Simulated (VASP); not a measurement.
# AcC (Pm-3m) in VASP: notebook, part 2 of 2

VASP 6.6.1.

## (4) Single point, PBEsol (19.02 Å³/atom)

File INCAR:

```
SYSTEM = AcC
PREC = Accurate ; ENCUT = 520
EDIFF = 1E-7 ; ISMEAR = 0
SIGMA = 0.05 ; LREAL = .False.
LASPH = .True. ; NELM = 80
ALGO = Normal ; ISIF = 2
LWAVE = .False. ; LCHARG = .False.
GGA = PS ; NBANDS = 14
```

File KPOINTS:

```
regular mesh
0
Gamma
  10 10 10
  0 0 0
```

File POSCAR:

```
AcC
1.0
    3.3630580055      0.0000000000      0.0000000000
    0.0000000000      3.3630580055      0.0000000000
    0.0000000000      0.0000000000      3.3630580055
Ac C
1 1
Direct
    0.0000000000      0.0000000000      0.0000000000
    0.5000000000      0.5000000000      0.5000000000
```

Potentials or basis: VASP PAW PBE potentials, release 64 (Ac, C).

Launch:

```sh
cat potpaw_PBE.64/Ac/POTCAR potpaw_PBE.64/C/POTCAR > POTCAR
mpirun -np 1 vasp_std > vasp.out
```

OUTCAR:

```text
SYSTEM = AcC
   PREC = Accurate
   ENCUT = 520
   EDIFF = 1E-7
   ISMEAR = 0
   LREAL = .False.
   LASPH = .True.
   NELM = 80
   ISIF = 2
   GGA = PS

 ion  position               nearest neighbor table
   1  0.000  0.000  0.000-
   2  0.500  0.500  0.500-

  LATTYP: Found a simple cubic cell.
 ALAT       =     3.3630580055

  Lattice vectors:

 A1 = (   3.3630580055,   0.0000000000,   0.0000000000)
 A2 = (   0.0000000000,   3.3630580055,   0.0000000000)
 A3 = (   0.0000000000,   0.0000000000,   3.3630580055)

Analysis of symmetry for initial positions (statically):
=====================================================================
 Subroutine PRICEL returns:
 Original cell was already a primitive cell.

 Routine SETGRP: Setting up the symmetry group for a
 simple cubic supercell.

 Subroutine GETGRP returns: Found 48 space group operations
 (whereof 48 operations were pure point group operations)
 out of a pool of 48 trial point group operations.

The static configuration has the point symmetry O_h .

Analysis of symmetry for dynamics (positions and initial velocities):
=====================================================================
 Subroutine PRICEL returns:
 Original cell was already a primitive cell.

 Routine SETGRP: Setting up the symmetry group for a
 simple cubic supercell.

 Subroutine GETGRP returns: Found 48 space group operations
 (whereof 48 operations were pure point group operations)
 out of a pool of 48 trial point group operations.

The dynamic configuration has the point symmetry O_h .

 Subroutine INISYM returns: Found 48 space group operations
 (whereof 48 operations are pure point group operations),
 and found     1 'primitive' translations

----------------------------------------------------------------------------------------

                                     Primitive cell

  volume of cell :      38.0367

[... 117 lines left out ...]
   LEPSILON=     F    determine dielectric tensor
   LRPA    =     F    only Hartree local field effects (RPA)
 non-spin polarized calculation
 Gauss-broadening in eV      SIGMA  =   0.05
  energy-cutoff  :      520.00
  volume of cell :       38.04
 maximum number of plane-waves:      1064
 NGX is ok and might be reduce to    28
   NGX = 13   NGY = 13   NGZ = 13

 number of electron      15.0000000 magnetization

 Free energy of the ion-electron system (eV)
  ---------------------------------------------------
  ext. energy  EPLUGINS =         0.00000000
  ---------------------------------------------------
  free energy    TOTEN  =       -12.40717847 eV

  energy without entropy =      -12.40362502  energy(sigma->0) =      -12.40540174

 E-fermi :   8.0392     XC(G=0): -11.4826

 val. band max:        8.0315677117   @ k =   0.5000   0.1000   0.1000
 cond. band min:       8.0410681755   @ k =   0.3000   0.1000   0.0000
 fundamental gap:      0.0095004638
 Fermi energy:         8.0391576404

 k-point     1 :       0.0000    0.0000    0.0000
  band No.  band energies     occupation
      1     -26.5939      2.00000
      2      -5.2758      2.00000
      3      -5.2758      2.00000
      4      -5.2758      2.00000
      5      -1.7434      2.00000
      6       7.5020      2.00000
      7       7.5020      2.00000
      8       8.9085      0.00000
      9       8.9085      0.00000
     10       8.9085      0.00000
     11      13.2791      0.00000
     12      13.6957      0.00000
     13      13.6957      0.00000
     14      13.6957      0.00000
[... 377 lines left out ...]
      1     -26.3975      2.00000
      2      -7.4130      2.00000
      3      -5.4169      2.00000
      4      -5.2994      2.00000
      5       0.1246      2.00000
      6       5.8671      2.00000
      7       7.4320      2.00000
      8       8.2505      0.00000
      9       8.9520      0.00000
     10      11.3372      0.00000
     11      12.7186      0.00000
     12      12.9699      0.00000
     13      13.9112      0.00000
     14      14.4196      0.00000

 [... further k-points ...]

------------------------ aborting loop because EDIFF is reached ----------------------------------------

  FORCE on cell =-STRESS in cart. coord.  units (eV):
  Direction    XX          YY          ZZ          XY          YZ          ZX
  --------------------------------------------------------------------------------------
  -------------------------------------------------------------------------------------
  Total        0.0417805      0.0417805      0.0417805      0.0000000      0.0000000      0.0000000
  in kB        1.7598732      1.7598732      1.7598732      0.0000000      0.0000000      0.0000000
  external PRESSURE =       1.7598732 kB  Pullay stress =       0.0000000 kB

 VOLUME and BASIS-vectors are now :
 -----------------------------------------------------------------------------
  energy-cutoff  :      520.00
  volume of cell :       38.04
      direct lattice vectors                 reciprocal lattice vectors
     3.363058006  0.000000000  0.000000000     0.297348425  0.000000000  0.000000000
     0.000000000  3.363058006  0.000000000     0.000000000  0.297348425  0.000000000
     0.000000000  0.000000000  3.363058006     0.000000000  0.000000000  0.297348425

 POSITION                                       TOTAL-FORCE (eV/Angst)
 -----------------------------------------------------------------------------------
      0.00000      0.00000      0.00000         0.000000      0.000000      0.000000
      1.68153      1.68153      1.68153         0.000000      0.000000      0.000000
 -----------------------------------------------------------------------------------
    total drift:                                0.000000      0.000000      0.000000

  FREE ENERGIE OF THE ION-ELECTRON SYSTEM (eV)
  ---------------------------------------------------
  free  energy   TOTEN  =       -12.4071784685 eV

  energy  without entropy=      -12.4036250206  energy(sigma->0) =      -12.40540174
```

OSZICAR:

```text
N       E                     dE             d eps       ncg     rms          rms(c)
DAV:   1     0.112532548468E+03    0.11253E+03   -0.60073E+03  1568   0.984E+02
DAV:   2    -0.259109654505E+01   -0.11512E+03   -0.10905E+03  1720   0.243E+02
DAV:   3    -0.128719978743E+02   -0.10281E+02   -0.95997E+01  2508   0.721E+01
DAV:   4    -0.133112331006E+02   -0.43924E+00   -0.43519E+00  2388   0.154E+01
DAV:   5    -0.133416528669E+02   -0.30420E-01   -0.30398E-01  2564   0.296E+00    0.159E+01
DAV:   6    -0.124427177001E+02    0.89894E+00   -0.37013E+00  2506   0.934E+00    0.119E+01
DAV:   7    -0.124222690833E+02    0.20449E-01   -0.38461E-01  2206   0.388E+00    0.682E+00
DAV:   8    -0.124113730232E+02    0.10896E-01   -0.64734E-02  2142   0.148E+00    0.386E-01
DAV:   9    -0.124072714555E+02    0.41016E-02   -0.24687E-02  2636   0.810E-01    0.130E-01
DAV:  10    -0.124071743466E+02    0.97109E-04   -0.11706E-03  2456   0.250E-01    0.880E-02
DAV:  11    -0.124071795109E+02   -0.51643E-05   -0.73825E-05  2376   0.613E-02    0.112E-02
DAV:  12    -0.124071790915E+02    0.41937E-06   -0.32249E-06  2560   0.123E-02    0.379E-03
DAV:  13    -0.124071786494E+02    0.44218E-06   -0.28884E-07  2196   0.388E-03    0.160E-03
DAV:  14    -0.124071784905E+02    0.15887E-06   -0.59754E-08  1474   0.192E-03    0.382E-04
DAV:  15    -0.124071784685E+02    0.22007E-07   -0.13522E-08  1324   0.159E-03
   1 F= -.12407178E+02 E0= -.12405402E+02  d E =-.355345E-02
```

Run time: 33 s. Hardware: 1 thread of Intel Xeon Platinum 8488C (Sapphire Rapids), shared host; peak memory 0.19 GiB.

What came out:

```
Free energy            : -12.4072 eV
Pressure               : 0.2 GPa
Band gap on the k mesh : zero (an odd number of electrons rules out a gap without spin polarisation)
```

Levels at points of the mesh, in eV from the Fermi level:
| k point | band 5 | band 6 | band 7 | band 8 | band 9 | band 10 | band 11 | band 12 |
| --- | --- | --- | --- | --- | --- | --- | --- | --- |
| (0.00, 0.00, 0.00) | -9.78 | -0.54 | -0.54 | 0.87 | 0.87 | 0.87 | 5.24 | 5.66 |
| (0.50, 0.00, 0.00) | -7.17 | -3.69 | -0.50 | -0.50 | 0.67 | 3.39 | 5.25 | 5.92 |
| (0.50, 0.50, 0.00) | -9.06 | -0.51 | -0.51 | 0.41 | 1.00 | 3.84 | 4.69 | 4.69 |
| (0.50, 0.50, 0.50) | -7.88 | -3.87 | -3.87 | -3.87 | 6.15 | 6.15 | 6.15 | 7.38 |

Caveat: the PAW data sets were made with another functional, which shifts forces and pressure a little; spin-orbit coupling is left out, which moves the levels of the heavy elements; an odd number of electrons without spin polarisation forces a metal; a magnetic or distorted state may lie lower.
